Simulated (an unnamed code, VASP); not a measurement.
# Ti in VASP and in the unnamed code

```
CELL_PARAMETERS angstrom
0.00000 2.00053 2.00053
2.00053 0.00000 2.00053
2.00053 2.00053 0.00000
ATOMIC_POSITIONS crystal
Ti 0.00000 0.00000 0.00000
```

Alike in both runs: functional LDA; k mesh 18 × 18 × 18; occupations gaussian, width 0.1 eV; no spin polarisation.

The unnamed code relaxed the structure, and its values are those at the end. VASP's run is a single point on that final structure, the one shown.

|  | VASP | unnamed code |
| --- | --- | --- |
| version | VASP 6.6.1 | unnamed code |
| potentials or method | VASP PAW LDA potentials, release 64 (Ti_sv), cutoff 520 eV | scalar-relativistic, plane waves, PAW |
| valence electrons in the cell | 12 | 12 |

|  | VASP | unnamed code | unnamed code less VASP |
| --- | --- | --- | --- |
| gap on the k mesh at the Fermi level (eV) | none | none | - |
| pressure (GPa) | -0.2 | 0.0 | +0.18 |

LDA's correlation is that of Perdew and Zunger in VASP and of Perdew and Wang (1992) in the unnamed code. A gap of «none» marks a metal or a gap that the smearing closes.

Cost of the runs:

- unnamed code: 5.1 s of wall time on 1 thread of an AMD EPYC 9R45 (Zen 5), started by `dft run input.yaml --threads 1 --pin off --max-ram 2048MiB --backend cpu --events-out ev --progress --plain --runs-dir out`.

Each run was timed once on a shared host, so it is rough. The unnamed code's time covers its whole relaxation, of 5 steps. The unnamed code was a development build. These times show the scale of the cost.
